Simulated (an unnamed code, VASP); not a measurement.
# As: VASP beside the unnamed code

INCAR

```
SYSTEM = As
PREC     = Accurate       ! precision mode
ENCUT    = 400            ! plane-wave cutoff, eV
EDIFF    = 1E-6           ! SCF threshold, eV
ISMEAR   = 0              ! smearing method
SIGMA    = 0.04           ! smearing width, eV
LREAL    = .FALSE.        ! projectors in reciprocal space
LASPH    = .TRUE.         ! aspherical terms in the spheres
NELM     = 120            ! most SCF steps
ALGO     = Normal         ! electronic algorithm
ISIF     = 2              ! what is computed and relaxed
LWAVE    = .FALSE.        ! write WAVECAR
LCHARG   = .FALSE.        ! write CHGCAR
LDIPOL   = .TRUE.       
IDIPOL   = 3            
DIPOL    = 0.5 0.5 0.678
GGA      = PE             ! functional
IVDW     = 12             ! dispersion correction
NBANDS   = 22             ! bands
GGA_COMPAT= .FALSE.      
NELMDL   = -8
```

The input KPOINTS:

```
regular mesh
0
G
  12 12 1
  0 0 0
```

File POSCAR:

```
As
1.0
    3.5986149625      0.0000000000      0.0000000000
   -1.7993074813      3.1164919759      0.0000000000
    0.0000000000      0.0000000000     23.9178377607
As
2
Direct
    0.6666666667      0.3333333333      0.6491817870
    0.0000000000      1.0000000000      0.7073781097
```

Input for the unnamed code:

```yaml
crystal:
  lattice:
    - [3.5986149625, 0.0, 0.0]
    - [-1.7993074813, 3.1164919759, 0.0]
    - [0.0, 0.0, 23.9178377607]
  atoms:
    - { symbol: As, position: [0.6666666667, 0.3333333333, 0.649181787] }
    - { symbol: As, position: [0.0, 1.0, 0.7073781097] }
basis:
  ecutwfc: 420
kpoints:
  mp_grid: { grid: [12, 12, 1] }
hamiltonian:
  xc: pbe
  dispersion: d3bj
  pseudopotentials: { kind: paw, paw: { folder: soft_1 } }
scf:
  occupations: { method: gaussian, width: 0.04 }
  n_extra_bands: 6
  max_iter: 160
output:
  forces: true
  eigenvalues: true
  write_density: true
  write_potential: true
  elf: true
  volumetric_format: npy
efield:
  axis: 3
  dipole_correction: true
```

Alike in both runs: task single point; functional PBE; dispersion D3(BJ); k mesh 12 × 12 × 1; occupations gaussian, width 0.04 eV; no spin polarisation.

```csv
,VASP,unnamed code
version,VASP 6.6.1,unnamed code
potentials or method,"VASP PAW PBE potentials, release 64 (As_d)","scalar-relativistic, plane waves, PAW"
plane-wave cutoff (eV),400,420
valence electrons in the cell,30,30
```

|  | VASP | unnamed code | unnamed code less VASP |
| --- | --- | --- | --- |
| gap on the k mesh at the Fermi level (eV) | 1.62 | 1.62 | -0.005 |
| least direct gap on the mesh (eV) | 1.97 | 1.98 | +0.003 |
| rms of the force components (eV/Å) | 0.002 | 0.008 | +0.0058 |

Atom by atom the forces differ by 0.010 eV/Å (rms over components).

Time and hardware:

- unnamed code: 1.7 s of wall time on 4 threads of an Intel Xeon 6975P-C (Granite Rapids), started by `dft run input.yaml --threads 4 --pin off --max-ram 12288MiB --backend cpu --events-out ev --progress --plain --runs-dir out`.

Each run was timed once on a shared host, so it is rough. A time includes anything else that the run computed. The unnamed code was a development build. These times show the scale of the cost.
